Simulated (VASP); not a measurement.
# Al16O22F (a cell with a defect) in VASP: a series of runs

Al16O22F (a cell with a defect) is run at these levels: PBE; tasks: single point.

Everything below comes from runs of VASP 6.6.1. Logs are shortened: lines on timing, memory, paths and dates and some standing lists are left out, and cuts for length are marked.

## (1) The cell of the first run

The cell holds a defect, 39 atoms: a = 6.992 Å, b = 6.992 Å, c = 6.992 Å, α = 85.68°, β = 85.68°, γ = 85.68°.

## (2) Single point, PBE

INCAR

```
SYSTEM = Al16O22F
  PREC = Accurate
  ENCUT = 520
  EDIFF = 1E-6
  ISMEAR = -1
  SIGMA = 0.02
  LREAL = Auto
  LASPH = .TRUE.
  NELM = 100
  ALGO = Normal
  ISIF = 2
  LWAVE = .FALSE.
  LCHARG = .FALSE.
  GGA = PE
  NBANDS = 118
  NELECT = 188.0
```

KPOINTS

```
Automatic mesh
0
G
  2 2 2
  0 0 0
```

POSCAR

```
Al16O22F
1.0
   -4.7540000000     -2.7447230000      4.3300000000
    4.7540000000     -2.7447230000      4.3300000000
    0.0000000000      5.4894460000      4.3300000000
Al O F
16 22 1
Direct
    0.3539428216      0.3520124471      0.3464904588
    0.1598329486      0.1329743033      0.1444915933
    0.6435327066      0.6437952224      0.6286420479
    0.8254738823      0.8493491452      0.8567686584
    0.8556490504      0.8523223782      0.3483523589
    0.6451344774      0.6501519363      0.1538627780
    0.1524749945      0.1580742793      0.6438661997
    0.3545458625      0.3507907089      0.8537507265
    0.8522121955      0.3542107230      0.8529849337
    0.6509515460      0.1516917648      0.6449227401
    0.1586736166      0.6593557790      0.1490421979
    0.3799998710      0.8348254916      0.4369965774
    0.3526823039      0.8357502467      0.8307753015
    0.1413198639      0.6451511639      0.6442772401
    0.6479549483      0.1457159916      0.1498043488
    0.8629227036      0.3503591782      0.3429726217
    0.5989078483      0.4001032626      0.7483288429
    0.7679453091      0.5917261252      0.3940405750
    0.4067948211      0.5955733234      0.2562249270
    0.2555162519      0.4057976991      0.5935964416
    0.6001265166      0.2506624864      0.4004805120
    0.2559928826      0.0908347000      0.4042664128
    0.9072788955      0.2579473852      0.5937328417
    0.9088486189      0.0971588839      0.2459229822
    0.7631471670      0.9128547817      0.5944869658
    0.0963101935      0.7476450694      0.3949754531
    0.1057077224      0.4009115507      0.2475682557
    0.2545173388      0.5868362281      0.9088050936
    0.9013346192      0.7504936432      0.0915121533
    0.8997312104      0.6013405920      0.7487612230
    0.7501601411      0.4035627495      0.0952505505
    0.0996892665      0.2582180844      0.9023968061
    0.5994757663      0.9032616308      0.2543187230
    0.7377504673      0.1000413802      0.9044580370
    0.4066123456      0.2453144912      0.0958378283
    0.4030188539      0.0944485973      0.7415614171
    0.2450039375      0.9009898441      0.0679838166
    0.5920390555      0.7469073769      0.9057473320
    0.0410879933      0.9586959024      0.7822555962
```

Potentials or basis: VASP PAW PBE potentials, release 64 (Al, O, F).

On the command line:

```
cat potpaw_PBE.64/Al/POTCAR potpaw_PBE.64/O/POTCAR potpaw_PBE.64/F/POTCAR > POTCAR
mpirun -np 1 vasp_std > vasp.out
```

OUTCAR:

```text
SYSTEM = Al16O22F
   PREC = Accurate
   ENCUT = 520
   EDIFF = 1E-6
   ISMEAR = -1
   LREAL = Auto
   LASPH = .TRUE.
   NELM = 100
   ISIF = 2
   GGA = PE
   NELECT = 188.0

 ion  position               nearest neighbor table
   1  0.354  0.352  0.346-  19 1.83  20 1.87  21 1.87  27 1.91  35 1.95  22 2.00   2 2.67   7 2.75
                            15 2.76  11 2.79   6 3.18  10 3.23  14 3.23
   2  0.160  0.133  0.144-  37 1.79  24 1.87  32 1.91  35 1.95  22 1.98  27 2.06   1 2.67   8 2.78
                            16 2.82   5 3.19  12 3.20  13 3.28   9 3.29  11 3.31
   3  0.644  0.644  0.629-  18 1.85  17 1.88  30 2.03  25 2.11  38 2.11  12 2.59   4 2.67  13 2.72
                             5 2.76   9 2.85  16 3.20   8 3.23   6 3.32
   4  0.825  0.849  0.857-  39 1.77  38 1.83  29 1.83  34 1.86  25 1.93  30 1.96   3 2.67   6 2.70
                            10 2.75  14 2.91  15 3.15  13 3.33  11 3.35
   5  0.856  0.852  0.348-  26 1.83  24 1.86  25 1.86  33 1.95  18 1.96  29 1.98   6 2.63   3 2.76
                            11 2.77  15 2.77  14 3.18   2 3.19  10 3.24  12 3.35
   6  0.645  0.650  0.154-  19 1.82  38 1.87  31 1.88  18 1.95  33 1.95  29 1.98   5 2.63   4 2.70
                            16 2.80  12 2.91   1 3.18   9 3.25  13 3.29   3 3.32
   7  0.152  0.158  0.644-  39 1.83  23 1.85  22 1.85  20 1.92  36 1.94  32 1.99   8 2.62   1 2.75
                             9 2.80  13 2.85  12 3.06  16 3.18
   8  0.355  0.351  0.854-  28 1.80  35 1.85  17 1.86  32 1.94  20 1.99  36 2.01   7 2.62   2 2.78
                            10 2.79  14 2.83  15 3.21   3 3.23  11 3.25
   9  0.852  0.354  0.853-  31 1.83  32 1.86  30 1.87  17 1.96  23 1.98  34 2.00  10 2.65   7 2.80
[... 20 lines left out ...]
  22  0.256  0.091  0.404-   7 1.85  12 1.93   2 1.98   1 2.00
[... 12 lines left out ...]
  35  0.407  0.245  0.096-  15 1.83   8 1.85   2 1.95   1 1.95
  36  0.403  0.094  0.742-  10 1.87  13 1.92   7 1.94   8 2.01
  37  0.245  0.901  0.068-   2 1.79  13 1.84  11 1.87
  38  0.592  0.747  0.906-   4 1.83  13 1.84   6 1.87   3 2.11
  39  0.041  0.959  0.782-   4 1.77   7 1.83  13 2.32  14 2.49

  LATTYP: Found a trigonal (rhomboedric) cell.
 ALAT       =     6.9916321661
 COS(alpha) =     0.0753205480

  Lattice vectors:

 A1 = (  -4.7540000000,  -2.7447230000,   4.3300000000)
 A2 = (   4.7540000000,  -2.7447230000,   4.3300000000)
 A3 = (   0.0000000000,   5.4894460000,   4.3300000000)

Analysis of symmetry for initial positions (statically):
=====================================================================
 Subroutine PRICEL returns:
 Original cell was already a primitive cell.

 Routine SETGRP: Setting up the symmetry group for a
 trigonal (rhombohedral) supercell.

 Subroutine GETGRP returns: Found  1 space group operations
 (whereof  1 operations were pure point group operations)
 out of a pool of 12 trial point group operations.

The static configuration has the point symmetry C_1 .

Analysis of symmetry for dynamics (positions and initial velocities):
=====================================================================
 Subroutine PRICEL returns:
 Original cell was already a primitive cell.

 Routine SETGRP: Setting up the symmetry group for a
 trigonal (rhombohedral) supercell.

 Subroutine GETGRP returns: Found  1 space group operations
 (whereof  1 operations were pure point group operations)
 out of a pool of 12 trial point group operations.

The dynamic configuration has the point symmetry C_1 .

 Subroutine INISYM returns: Found  1 space group operations
 (whereof  1 operations are pure point group operations),
 and found     1 'primitive' translations

----------------------------------------------------------------------------------------

                                     Primitive cell

  volume of cell :     338.9978

  direct lattice vectors                    reciprocal lattice vectors
    -4.754000000 -2.744723000  4.330000000    -0.105174590 -0.060722582  0.076982294
     4.754000000 -2.744723000  4.330000000     0.105174590 -0.060722582  0.076982294
     0.000000000  5.489446000  4.330000000     0.000000000  0.121445163  0.076982294

  length of vectors
     6.991632166  6.991632166  6.991631954     0.143788733  0.143788733  0.143788739

  position of ions in fractional coordinates (direct lattice)
     0.353942822  0.352012447  0.346490459
     0.159832949  0.132974303  0.144491593
     0.643532707  0.643795222  0.628642048
     0.825473882  0.849349145  0.856768658
     0.855649050  0.852322378  0.348352359
     0.645134477  0.650151936  0.153862778
[... 31 lines left out ...]
     0.592039056  0.746907377  0.905747332
     0.041087993  0.958695902  0.782255596

  ion indices of the primitive-cell ions
   primitive index   ion index
                 1           1
                 2           2
                 3           3
                 4           4
                 5           5
                 6           6
[... 31 lines left out ...]
                38          38
                39          39

----------------------------------------------------------------------------------------

 KPOINTS: Automatic mesh

Automatic generation of k-mesh.
 Grid dimensions read from file:
 generate k-points for:    2    2    2

 Generating k-lattice:

  Cartesian coordinates                     Fractional coordinates (reciprocal lattice)
    -0.052587295 -0.030361291  0.038491147     0.500000000  0.000000000  0.000000000
     0.052587295 -0.030361291  0.038491147     0.000000000  0.500000000  0.000000000
     0.000000000  0.060722582  0.038491147     0.000000000  0.000000000  0.500000000

  Length of vectors
     0.071894367  0.071894367  0.071894369

  Shift w.r.t. Gamma in fractional coordinates (k-lattice)
     0.000000000  0.000000000  0.000000000

 Subroutine IBZKPT returns following result:
 ===========================================

 Found      8 irreducible k-points:

 Following reciprocal coordinates:
            Coordinates               Weight
  0.000000  0.000000  0.000000      1.000000
  0.500000 -0.000000  0.000000      1.000000
 -0.000000  0.500000  0.000000      1.000000
  0.000000  0.000000  0.500000      1.000000
  0.500000  0.500000  0.000000      1.000000
  0.500000  0.000000  0.500000      1.000000
  0.000000  0.500000  0.500000      1.000000
  0.500000  0.500000  0.500000      1.000000
   k-points           NKPTS =      8   k-points in BZ     NKDIM =      8   number of bands    NBANDS=    118
   number of dos      NEDOS =    301   number of ions     NIONS =     39
   total plane-waves  NPLWV = 157464
   dimension x,y,z NGX =    54 NGY =   54 NGZ =   54
   dimension x,y,z NGXF=   108 NGYF=  108 NGZF=  108
   ions per type =              16  22   1
   NGX,Y,Z   is equivalent  to a cutoff of  12.84, 12.84, 12.84 a.u.
   NGXF,Y,Z  is equivalent  to a cutoff of  25.68, 25.68, 25.68 a.u.
 SYSTEM =  Al16O22F
   PREC   = accura    normal or accurate (medium, high low for compatibility)
   ISTART =      0    job   : 0-new  1-cont  2-samecut
   ICHARG =      2    charge: 1-file 2-atom 10-const
   ISPIN  =      1    spin polarized calculation?
   LNONCOLLINEAR =      F non collinear calculations
   LSORBIT =      F    spin-orbit coupling
   LASPH  =      T    aspherical Exc in radial PAW
   ENCUT  =  520.0 eV  38.22 Ry    6.18 a.u.  13.00 13.00 13.00*2*pi/ulx,y,z
   NELM   =    100;   NELMIN=  2; NELMDL= -5     # of ELM steps
   EDIFF  = 0.1E-05   stopping-criterion for ELM
   LREAL  =      T    real-space projection
   EDIFFG = 0.1E-04   stopping-criterion for IOM
   NSW    =      0    number of steps for IOM
   IBRION =     -1    ionic relax: 0-MD 1-quasi-New 2-CG
   NFREE  =      0    steps in history (QN), initial steepest desc. (CG)
   ISIF   =      2    stress and relaxation
   ISYM   =      2    0-nonsym 1-usesym 2-fastsym
   POTIM  = 0.5000    time-step for ionic-motion
   TEBEG  =    0.0;   TEEND  =   0.0 temperature during run
   PSTRESS=    0.0 pullay stress
   NELECT =     188.0000    total number of electrons
   NUPDOWN=      -1.0000    fix difference up-down
   EMIN   =  10.00;   EMAX   =-10.00  energy-range for DOS
   EFERMI =   0.00;   METHOD = LEGACY
   ISMEAR =    -1;   SIGMA  =   0.02  broadening in eV -4-tet -1-fermi 0-gaus
   EFERMI_NEDOS =   21; number of points for ismear=-14 and -15
   IALGO  =     38    algorithm
   IMIX   =      4    mixing-type and parameters
     AMIX     =   0.40;   BMIX     =  1.00
     AMIX_MAG =   1.60;   BMIX_MAG =  1.00
  volume/ion in A,a.u.               =       8.69        58.66
  Fermi-wavevector in a.u.,A,eV,Ry     =   1.345019  2.541718 24.613984  1.809077
  Thomas-Fermi vector in A             =   2.472966
   LORBIT       =      0    0 simple, 1 ext, 2 COOP (PROOUT), +10 PAW based schemes
   GGA     = PE    functional components
   LHFCALC =     F    Hartree Fock is set to
   AEXX    =    0.0000 exact exchange contribution
   IVDW    =     0    specifies the selected vdW correction
   LEPSILON=     F    determine dielectric tensor
   LRPA    =     F    only Hartree local field effects (RPA)
 non-spin polarized calculation
  energy-cutoff  :      520.00
  volume of cell :      339.00
 maximum number of plane-waves:      9142
 NGX is ok and might be reduce to    54

 number of electron     187.9999986 magnetization

 Free energy of the ion-electron system (eV)
  ---------------------------------------------------
  ext. energy  EPLUGINS =         0.00000000
  ---------------------------------------------------
  free energy    TOTEN  =      -269.32455833 eV

  energy without entropy =     -269.32455833  energy(sigma->0) =     -269.32455833

 E-fermi :  11.5260     XC(G=0): -11.6522

 val. band max:       10.9725341179   @ k =   0.0000   0.0000   0.0000
 cond. band min:      12.3562104011   @ k =  -0.0000   0.5000   0.0000
 fundamental gap:      1.3836762832
 Fermi energy:        11.5259938385

 k-point     1 :       0.0000    0.0000    0.0000
  band No.  band energies     occupation
      1     -17.4217      2.00000
      2     -13.1550      2.00000
      3     -12.1734      2.00000
      4     -12.0231      2.00000
      5     -11.8571      2.00000
      6     -11.5642      2.00000
[... 861 lines left out ...]
    105      15.7046      0.00000
    106      15.8220      0.00000
 [bands above 106 left out]

------------------------ aborting loop because EDIFF is reached ----------------------------------------

  FORCE on cell =-STRESS in cart. coord.  units (eV):
  Direction    XX          YY          ZZ          XY          YZ          ZX
  --------------------------------------------------------------------------------------
  -------------------------------------------------------------------------------------
  Total       40.5676983     38.1465469     34.2829570      4.6373552     -3.4256882     -1.4136989
  in kB      191.7317802    180.2888912    162.0287236     21.9171510    -16.1905489     -6.6814488
  external PRESSURE =     178.0164650 kB  Pullay stress =       0.0000000 kB

 VOLUME and BASIS-vectors are now :
 -----------------------------------------------------------------------------
  energy-cutoff  :      520.00
  volume of cell :      339.00
      direct lattice vectors                 reciprocal lattice vectors
    -4.754000000 -2.744723000  4.330000000    -0.105174590 -0.060722582  0.076982294
     4.754000000 -2.744723000  4.330000000     0.105174590 -0.060722582  0.076982294
     0.000000000  5.489446000  4.330000000     0.000000000  0.121445163  0.076982294

 POSITION                                       TOTAL-FORCE (eV/Angst)
 -----------------------------------------------------------------------------------
     -0.00918     -0.03561      4.55709        -0.005766      0.009870      0.005434
     -0.12769     -0.01050      1.89350        -0.004780     -0.001182     -0.012037
      0.00125     -0.08246      8.29615         0.000507      0.013383      0.011096
      0.11350      0.10626     10.96179        -0.006219      0.012916     -0.010100
     -0.01581     -2.77565      8.90388         0.003394     -0.000237      0.007809
      0.02385     -2.71058      6.27482         0.001289     -0.000676     -0.012571
[... 31 lines left out ...]
      0.73624      1.29701      9.71952         0.011215      0.009729     -0.016009
      4.36231      1.55002      7.71623        -0.010353     -0.012376      0.020142
 -----------------------------------------------------------------------------------
    total drift:                               -0.012571      0.001923     -0.012957

  FREE ENERGIE OF THE ION-ELECTRON SYSTEM (eV)
  ---------------------------------------------------
  free  energy   TOTEN  =      -269.3245583266 eV

  energy  without entropy=     -269.3245583266  energy(sigma->0) =     -269.32455833
```

Wall time 10 min (1 thread of Intel Xeon (Emerald Rapids), shared host); peak memory 0.5 GiB.

Results:

```yaml
Free_energy: -269.3246 eV
Largest_force: 0.026 eV/Å
```

Forces on the atoms (eV/Å):
```
Al  -0.006  0.010  0.005
Al  -0.005 -0.001 -0.012
Al   0.001  0.013  0.011
Al  -0.006  0.013 -0.010
Al   0.003  0.000  0.008
Al   0.001 -0.001 -0.013
Al  -0.009 -0.017 -0.001
Al  -0.008  0.002  0.008
Al   0.005 -0.003  0.008
Al   0.006  0.002 -0.007
Al   0.003 -0.007 -0.012
Al   0.003 -0.001 -0.003
Al  -0.008 -0.014  0.002
Al   0.001  0.008  0.015
Al   0.001  0.001 -0.008
Al   0.001  0.003  0.006
O   -0.002 -0.001 -0.005
O    0.002 -0.001 -0.002
O    0.002  0.005  0.008
O    0.005 -0.003  0.009
O   -0.001 -0.001  0.006
O   -0.006  0.001 -0.003
O    0.001  0.000 -0.001
O   -0.008 -0.001 -0.005
O   -0.002 -0.003 -0.007
O    0.003  0.012  0.011
O    0.005  0.001  0.003
O    0.006 -0.004  0.003
O   -0.008 -0.005  0.007
O    0.008 -0.002  0.000
O    0.003 -0.007 -0.001
O    0.001  0.005 -0.007
O    0.002  0.008  0.001
O    0.000 -0.006  0.003
O   -0.003 -0.005 -0.010
O   -0.005  0.004 -0.006
O    0.010  0.000 -0.002
O    0.011  0.010 -0.016
F   -0.010 -0.012  0.020
```

Levels at points of the mesh, in eV from the Fermi level:
```tsv
k point	band 92	band 93	band 94	band 95	band 96	band 97
(0.00, 0.00, 0.00)	-5.24	-4.56	-0.55	1.07	1.30	2.00
(0.50, 0.00, 0.00)	-5.34	-4.27	-0.81	1.24	1.93	2.61
(0.00, 0.50, 0.00)	-5.29	-4.27	-0.57	0.83	1.84	2.33
(0.00, 0.00, 0.50)	-5.28	-4.18	-0.61	1.12	1.36	2.27
(0.50, 0.50, 0.00)	-5.29	-4.23	-0.74	1.04	1.88	2.87
(0.50, 0.00, 0.50)	-5.33	-4.19	-0.73	1.31	1.59	2.70
(0.00, 0.50, 0.50)	-5.26	-4.18	-0.62	1.09	1.50	2.55
(0.50, 0.50, 0.50)	-5.27	-4.20	-0.72	1.19	1.70	2.72
```

Caveat: the k points lie up to 0.45 Å⁻¹ apart; the cell carries a net charge on a neutralising background, which shifts energy and pressure; the cell is charged against a uniform background, so pressure and absolute levels hang on convention.

(Part 1 of 2 ends here.)
